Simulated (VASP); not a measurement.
A run of VASP 6.6.1 is set up as follows.

The input POSCAR:

```
TiO2
1.0
    2.9682645463      0.0000000000      0.0000000000
    0.0002080834      4.7076067549      0.0000000000
    1.4835696211      0.2423534620      7.0834647979
Ti O
3 6
Direct
    0.0033718700      0.0003888100      0.0007031900
    0.3446402100      0.4802596500      0.3169598700
    0.6617081400      0.5204743600      0.6844963600
    0.4400381600      0.1854376900      0.1285388000
    0.7779263400      0.2977287500      0.4518780700
    0.1012362400      0.3089534200      0.8062432200
    0.9064972100      0.6918369900      0.1951715700
    0.2294071500      0.7030072800      0.5495147300
    0.5680256700      0.8153000600      0.8728271800
```

INCAR.step1

```
ALGO = Normal
EDIFF = 1E-4
ENCUT = 520
GGA = PE
ISMEAR = -1
LASPH = True
LCHARG = False
LREAL = False
LWAVE = True
NBANDS = 46
NELM = 60
PREC = Accurate
SIGMA = 0.05
```

Contents of INCAR.step2:

```
ALGO = Normal
EDIFF = 1E-6
ENCUT = 520
ISIF = 2
ISMEAR = -1
ISTART = 1
LASPH = True
LCHARG = False
LMIXTAU = True
LREAL = False
LWAVE = False
METAGGA = R2SCAN
NBANDS = 46
NELM = 60
PREC = Accurate
SIGMA = 0.05
```

File KPOINTS:

```
k-points
0
Gamma
  9 6 4
```

Potentials or basis: VASP PAW PBE potentials, release 64 (Ti_sv, O).

Run with:

```console
$ cat potpaw_PBE.64/Ti_sv/POTCAR potpaw_PBE.64/O/POTCAR > POTCAR
$ cp INCAR.step1 INCAR
$ mpirun -np 1 vasp_std > vasp.out
$ cp INCAR.step2 INCAR
$ mpirun -np 1 vasp_std > vasp.out
```

Q: Estimate the largest force.

A: 0.045 eV/Å.

Q: Predict the band gap on the k mesh.

A: 2.63 eV (least direct gap 2.69 eV).

Q: What does it give for the pressure?

A: 0.1 GPa.

Forces in eV/Å, atoms in the order of the input:
```
Ti   0.002 -0.002  0.001
Ti   0.007  0.006  0.025
Ti   0.003 -0.002 -0.029
O   -0.002 -0.014 -0.012
O    0.007  0.043  0.001
O   -0.003  0.002 -0.020
O   -0.002 -0.004  0.019
O   -0.005 -0.045  0.000
O   -0.006  0.015  0.014
```

Caveat: the PAW data sets were made with another functional, which shifts forces and pressure a little. A k mesh can miss the band edges.

Run time: the r2SCAN single point behind this (9 atoms in its input) took 21 min on one MPI rank of AMD EPYC 9R45 (Zen 5). The host was shared, so the time is rough.
